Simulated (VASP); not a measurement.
# TaF (P4/mmm) in VASP: further runs

Runs on TaF. Level: PBE. Tasks: single point, relaxation of cell and atoms.

Program: VASP 6.6.1. These are calculated values, not measurements. Logs are shortened: lines on timing, memory, paths and dates and some standing lists are left out, and cuts for length are marked.

## Step 1: The cell of the first run

The structure is tetragonal, space group P4/mmm (No. 123). Conventional cell: a = 2.783 Å, b = 2.783 Å, c = 4.118 Å, α = 90.00°, β = 90.00°, γ = 90.00°. Ta (site symmetry 4/mmm) has 2 F at 2.06 Å and 4 Ta at 2.78 Å within 2.8 Å. Within 2.8 Å of F (site symmetry 4/mmm) lie 2 Ta at 2.06 Å and 4 F at 2.78 Å.

The cell was generated, and may not be a known phase.

## Step 2: Single point, PBE

INCAR reads:

```
SYSTEM = TaF
ALGO = Normal
EDIFF = 1E-6
ENCUT = 600
GGA = PE
GGA_COMPAT = .False.
ISIF = 2
ISMEAR = 0
LASPH = .True.
LCHARG = .False.
LREAL = .False.
LWAVE = .False.
NBANDS = 26
NELM = 120
PREC = Accurate
SIGMA = 0.2
```

KPOINTS reads:

```
k-points
0
Gamma
  7 7 7
  0 0 0
```

POSCAR reads:

```
TaF
1.0
   -1.9675270300      1.9675270300      4.1184599017
    1.9675270300     -1.9675270300      4.1184599017
    1.9675270300      1.9675270300     -4.1184599017
Ta F
2 2
Direct
    0.0000000000      0.0000000000      0.0000000000
    0.5000000000      0.5000000000      0.0000000000
    0.7500003639      0.7500003639      0.0000000000
    0.2499996361      0.2499996361      0.0000000000
```

Potentials or basis: VASP PAW PBE potentials, release 64 (Ta_pv, F).

Run with:

```
> cat potpaw_PBE.64/Ta_pv/POTCAR potpaw_PBE.64/F/POTCAR > POTCAR
> mpirun -np 1 vasp_std > vasp.out
```

OUTCAR:

```text
SYSTEM = TaF
   EDIFF = 1E-6
   ENCUT = 600
   GGA = PE
   ISIF = 2
   ISMEAR = 0
   LASPH = .True.
   LREAL = .False.
   NELM = 120
   PREC = Accurate

 ion  position               nearest neighbor table
   1  0.000  0.000  0.000-   3 2.06   4 2.06   2 2.78   2 2.78   2 2.78   2 2.78
   2  0.500  0.500  0.000-   3 2.06   4 2.06   1 2.78   1 2.78   1 2.78   1 2.78
   3  0.750  0.750  0.000-   1 2.06   2 2.06
   4  0.250  0.250  0.000-   1 2.06   2 2.06

  LATTYP: Found a body centered tetragonal cell.
 ALAT       =     3.9350540600
 C/A-ratio  =     2.0932164280

  Lattice vectors:

 A1 = (  -1.9675270300,   1.9675270300,   4.1184599017)
 A2 = (   1.9675270300,  -1.9675270300,   4.1184599017)
 A3 = (   1.9675270300,   1.9675270300,  -4.1184599017)

Analysis of symmetry for initial positions (statically):
=====================================================================
 Subroutine PRICEL returns following result:

  LATTYP: Found a simple tetragonal cell.
 ALAT       =     2.7825034102
 C/A-ratio  =     1.4801275307

  Lattice vectors:

 A1 = (  -1.9675270300,   1.9675270300,   0.0000000000)
 A2 = (   1.9675270300,   1.9675270300,   0.0000000000)
 A3 = (   0.0000000000,   0.0000000000,  -4.1184599017)

   2 primitive cells build up your supercell.

 Routine SETGRP: Setting up the symmetry group for a
 body centered tetragonal supercell.

 Subroutine GETGRP returns: Found 16 space group operations
 (whereof 16 operations were pure point group operations)
 out of a pool of 16 trial point group operations.

The static configuration has the point symmetry D_4h.

Analysis of symmetry for dynamics (positions and initial velocities):
=====================================================================
 Subroutine PRICEL returns following result:

  LATTYP: Found a simple tetragonal cell.
 ALAT       =     2.7825034102
 C/A-ratio  =     1.4801275307

  Lattice vectors:

 A1 = (  -1.9675270300,   1.9675270300,   0.0000000000)
 A2 = (   1.9675270300,   1.9675270300,   0.0000000000)
 A3 = (   0.0000000000,   0.0000000000,  -4.1184599017)

   2 primitive cells build up your supercell.

 Routine SETGRP: Setting up the symmetry group for a
 body centered tetragonal supercell.

 Subroutine GETGRP returns: Found 16 space group operations
 (whereof 16 operations were pure point group operations)
 out of a pool of 16 trial point group operations.

The dynamic configuration has the point symmetry D_4h.

 Subroutine INISYM returns: Found 16 space group operations
 (whereof 16 operations are pure point group operations),
 and found     2 'primitive' translations

----------------------------------------------------------------------------------------

                                     Primitive cell

  volume of cell :      31.8865

  direct lattice vectors                    reciprocal lattice vectors
    -1.967527030  1.967527030  0.000000000    -0.254126115  0.254126115  0.000000000
     1.967527030  1.967527030  0.000000000     0.254126115  0.254126115  0.000000000
     0.000000000  0.000000000 -4.118459902     0.000000000  0.000000000 -0.242809211

  length of vectors
     2.782503410  2.782503410  4.118459902     0.359388598  0.359388598  0.242809211

  position of ions in fractional coordinates (direct lattice)
     0.000000000  0.000000000  0.000000000
     0.000000000  0.000000000  0.499999272

  ion indices of the primitive-cell ions
   primitive index   ion index
                 1           1
                 2           3

----------------------------------------------------------------------------------------

 KPOINTS: k-points

Automatic generation of k-mesh.
 Grid dimensions read from file:
 generate k-points for:    7    7    7

 Generating k-lattice:

  Cartesian coordinates                     Fractional coordinates (reciprocal lattice)
     0.000000000  0.036303731  0.017343515     0.142857143  0.000000000  0.000000000
     0.036303731  0.000000000  0.017343515     0.000000000  0.142857143  0.000000000
     0.036303731  0.036303731  0.000000000     0.000000000  0.000000000  0.142857143

  Length of vectors
     0.040233796  0.040233796  0.051341228

  Shift w.r.t. Gamma in fractional coordinates (k-lattice)
     0.000000000  0.000000000  0.000000000

 Subroutine IBZKPT returns following result:
 ===========================================

 Found     40 irreducible k-points:

 Following reciprocal coordinates:
            Coordinates               Weight
  0.000000  0.000000  0.000000      1.000000
  0.142857  0.000000  0.000000      8.000000
  0.285714  0.000000  0.000000      8.000000
  0.428571 -0.000000  0.000000      8.000000
  0.142857  0.142857  0.000000      8.000000
  0.285714  0.142857 -0.000000     16.000000
[... 16 lines left out ...]
 -0.142857  0.285714  0.142857      8.000000
 -0.428571  0.428571  0.142857      8.000000
 [... further k-points ...]
   k-points           NKPTS =     40   k-points in BZ     NKDIM =     40   number of bands    NBANDS=     26
   number of dos      NEDOS =    301   number of ions     NIONS =      4
   total plane-waves  NPLWV =  64000
   dimension x,y,z NGX =    40 NGY =   40 NGZ =   40
   dimension x,y,z NGXF=    80 NGYF=   80 NGZF=   80
   ions per type =               2   2
   NGX,Y,Z   is equivalent  to a cutoff of  13.38, 13.38, 13.38 a.u.
   NGXF,Y,Z  is equivalent  to a cutoff of  26.76, 26.76, 26.76 a.u.
 SYSTEM =  TaF
   PREC   = accura    normal or accurate (medium, high low for compatibility)
   ISTART =      0    job   : 0-new  1-cont  2-samecut
   ICHARG =      2    charge: 1-file 2-atom 10-const
   ISPIN  =      1    spin polarized calculation?
   LNONCOLLINEAR =      F non collinear calculations
   LSORBIT =      F    spin-orbit coupling
   LASPH  =      T    aspherical Exc in radial PAW
   ENCUT  =  600.0 eV  44.10 Ry    6.64 a.u.   9.93  9.93  9.93*2*pi/ulx,y,z
   NELM   =    120;   NELMIN=  2; NELMDL= -5     # of ELM steps
   EDIFF  = 0.1E-05   stopping-criterion for ELM
   LREAL  =      F    real-space projection
   EDIFFG = 0.1E-04   stopping-criterion for IOM
   NSW    =      0    number of steps for IOM
   IBRION =     -1    ionic relax: 0-MD 1-quasi-New 2-CG
   NFREE  =      0    steps in history (QN), initial steepest desc. (CG)
   ISIF   =      2    stress and relaxation
   ISYM   =      2    0-nonsym 1-usesym 2-fastsym
   POTIM  = 0.5000    time-step for ionic-motion
   TEBEG  =    0.0;   TEEND  =   0.0 temperature during run
   PSTRESS=    0.0 pullay stress
   NELECT =      36.0000    total number of electrons
   NUPDOWN=      -1.0000    fix difference up-down
   EMIN   =  10.00;   EMAX   =-10.00  energy-range for DOS
   EFERMI =   0.00;   METHOD = LEGACY
   ISMEAR =     0;   SIGMA  =   0.20  broadening in eV -4-tet -1-fermi 0-gaus
   EFERMI_NEDOS =   21; number of points for ismear=-14 and -15
   IALGO  =     38    algorithm
   IMIX   =      4    mixing-type and parameters
     AMIX     =   0.40;   BMIX     =  1.00
     AMIX_MAG =   1.60;   BMIX_MAG =  1.00
  volume/ion in A,a.u.               =      15.94       107.59
  Fermi-wavevector in a.u.,A,eV,Ry     =   1.352997  2.556794 24.906846  1.830602
  Thomas-Fermi vector in A             =   2.480289
   LORBIT       =      0    0 simple, 1 ext, 2 COOP (PROOUT), +10 PAW based schemes
   GGA     = PE    functional components
   LHFCALC =     F    Hartree Fock is set to
   AEXX    =    0.0000 exact exchange contribution
   IVDW    =     0    specifies the selected vdW correction
   LEPSILON=     F    determine dielectric tensor
   LRPA    =     F    only Hartree local field effects (RPA)
 non-spin polarized calculation
 Gauss-broadening in eV      SIGMA  =   0.20
  energy-cutoff  :      600.00
  volume of cell :       63.77
 maximum number of plane-waves:      2145
   NGX = 19   NGY = 19   NGZ = 19

 number of electron      36.0000002 magnetization

 Free energy of the ion-electron system (eV)
  ---------------------------------------------------
  ext. energy  EPLUGINS =         0.00000000
  ---------------------------------------------------
  free energy    TOTEN  =       -31.65812246 eV

  energy without entropy =      -31.58932652  energy(sigma->0) =      -31.62372449

 E-fermi :   4.1526     XC(G=0): -10.8330

 val. band max:        4.1150032249   @ k =  -0.4286  -0.4286   0.2857
 cond. band min:       4.2401024630   @ k =  -0.4286   0.2857  -0.0000
 fundamental gap:      0.1250992381
 Fermi energy:         4.1526026136

 k-point     1 :       0.0000    0.0000    0.0000
  band No.  band energies     occupation
      1     -31.2431      2.00000
      2     -31.1911      2.00000
      3     -30.9570      2.00000
      4     -30.9570      2.00000
      5     -30.0932      2.00000
      6     -30.0932      2.00000
[... 18 lines left out ...]
     25      11.0888      0.00000
     26      11.1678      0.00000

 k-point     2 :       0.1429    0.0000    0.0000
  band No.  band energies     occupation
      1     -31.2416      2.00000
      2     -31.1946      2.00000
      3     -30.9214      2.00000
      4     -30.9167      2.00000
      5     -30.1441      2.00000
      6     -30.1387      2.00000
[... 18 lines left out ...]
     25       9.7912      0.00000
     26      10.9722      0.00000

 k-point     3 :       0.2857    0.0000    0.0000
  band No.  band energies     occupation
      1     -31.2368      2.00000
      2     -31.2041      2.00000
      3     -30.8182      2.00000
      4     -30.8026      2.00000
      5     -30.2818      2.00000
      6     -30.2646      2.00000
[... 18 lines left out ...]
     25       7.8685      0.00000
     26      11.2068      0.00000

 k-point     4 :       0.4286   -0.0000    0.0000
  band No.  band energies     occupation
      1     -31.2282      2.00000
      2     -31.2164      2.00000
      3     -30.6592      2.00000
      4     -30.6342      2.00000
      5     -30.4681      2.00000
      6     -30.4423      2.00000
[... 18 lines left out ...]
     25       8.8126      0.00000
     26      10.0894      0.00000

 k-point     5 :       0.1429    0.1429    0.0000
  band No.  band energies     occupation
      1     -31.2577      2.00000
      2     -31.1826      2.00000
      3     -30.9825      2.00000
      4     -30.7868      2.00000
      5     -30.2915      2.00000
      6     -30.0761      2.00000
[... 18 lines left out ...]
     25      10.6675      0.00000
     26      11.1341      0.00000

 k-point     6 :       0.2857    0.1429   -0.0000
  band No.  band energies     occupation
      1     -31.2660      2.00000
      2     -31.1779      2.00000
      3     -30.9643      2.00000
      4     -30.6070      2.00000
      5     -30.4914      2.00000
      6     -30.1096      2.00000
[... 427 lines left out ...]
 k-point    21 :       0.4286    0.2857    0.1429
  band No.  band energies     occupation
      1     -31.2673      2.00000
      2     -31.1714      2.00000
      3     -31.0817      2.00000
      4     -31.0441      2.00000
      5     -30.0526      2.00000
      6     -30.0079      2.00000
[... 18 lines left out ...]
     25       8.4615      0.00000
     26      10.7015      0.00000

 k-point    22 :      -0.2857    0.2857    0.1429
  band No.  band energies     occupation
      1     -31.2830      2.00000
      2     -31.1559      2.00000
      3     -30.8624      2.00000
      4     -30.6979      2.00000
      5     -30.4080      2.00000
      6     -30.2319      2.00000
[... 18 lines left out ...]
     25       7.5635      0.00000
     26      11.6181      0.00000

 k-point    23 :      -0.1429    0.2857    0.1429
  band No.  band energies     occupation
      1     -31.2729      2.00000
      2     -31.1676      2.00000
      3     -30.6581      2.00000
      4     -30.6333      2.00000
      5     -30.4692      2.00000
      6     -30.4432      2.00000
[... 18 lines left out ...]
     25       7.6965      0.00000
     26      11.4067      0.00000

 k-point    24 :      -0.4286    0.4286    0.1429
  band No.  band energies     occupation
      1     -31.3217      2.00000
      2     -31.1185      2.00000
      3     -31.0208      2.00000
      4     -30.9039      2.00000
      5     -30.1986      2.00000
      6     -30.0695      2.00000
[... 18 lines left out ...]
     25       8.0180      0.00000
     26      11.2954      0.00000

 [... further k-points ...]
[... 5 lines left out ...]
  --------------------------------------------------------------------------------------
  -------------------------------------------------------------------------------------
  Total       -0.0794584     -0.0794584      0.1224310      0.0000000     -0.0000000      0.0000000
  in kB       -1.9962469     -1.9962469      3.0758538      0.0000000     -0.0000000      0.0000000
  external PRESSURE =      -0.3055467 kB  Pullay stress =       0.0000000 kB

 VOLUME and BASIS-vectors are now :
 -----------------------------------------------------------------------------
  energy-cutoff  :      600.00
  volume of cell :       63.77
      direct lattice vectors                 reciprocal lattice vectors
    -1.967527030  1.967527030  4.118459902     0.000000000  0.254126115  0.121404606
     1.967527030 -1.967527030  4.118459902     0.254126115  0.000000000  0.121404606
     1.967527030  1.967527030 -4.118459902     0.254126115  0.254126115  0.000000000

 POSITION                                       TOTAL-FORCE (eV/Angst)
 -----------------------------------------------------------------------------------
      0.00000      0.00000      0.00000        -0.000000     -0.000000      0.000000
      0.00000      0.00000      4.11846        -0.000000     -0.000000      0.000000
      0.00000      0.00000      6.17769        -0.000000     -0.000000      0.000000
      0.00000      0.00000      2.05923         0.000000      0.000000     -0.000000
 -----------------------------------------------------------------------------------
    total drift:                               -0.000000      0.000000     -0.000000

  FREE ENERGIE OF THE ION-ELECTRON SYSTEM (eV)
  ---------------------------------------------------
  free  energy   TOTEN  =       -31.6581224623 eV

  energy  without entropy=      -31.5893265182  energy(sigma->0) =      -31.62372449
```

Run time: 1.8 min. Hardware: 1 thread of Intel Xeon (Emerald Rapids), shared host; peak memory 0.27 GiB.

What came out:

| Item | Value |
| --- | --- |
| Free energy | -31.6581 eV |
| Pressure | 0.0 GPa |
| Band gap on the k mesh | zero (bands 18 and 19 overlap by 1.46 eV) |

Levels at points of the mesh, in eV from the Fermi level:
| k point | band 15 | band 16 | band 17 | band 18 | band 19 | band 20 | band 21 | band 22 |
| --- | --- | --- | --- | --- | --- | --- | --- | --- |
| (0.00, 0.00, 0.00) | -5.72 | -3.49 | -2.64 | 0.86 | 0.86 | 2.34 | 2.96 | 2.96 |

Caveat: spin-orbit coupling is left out, which moves the levels of the heavy elements.

(Part 1 of 2 ends here.)

The gap in the log of VASP goes by the Fermi energy; the results here count the filled bands.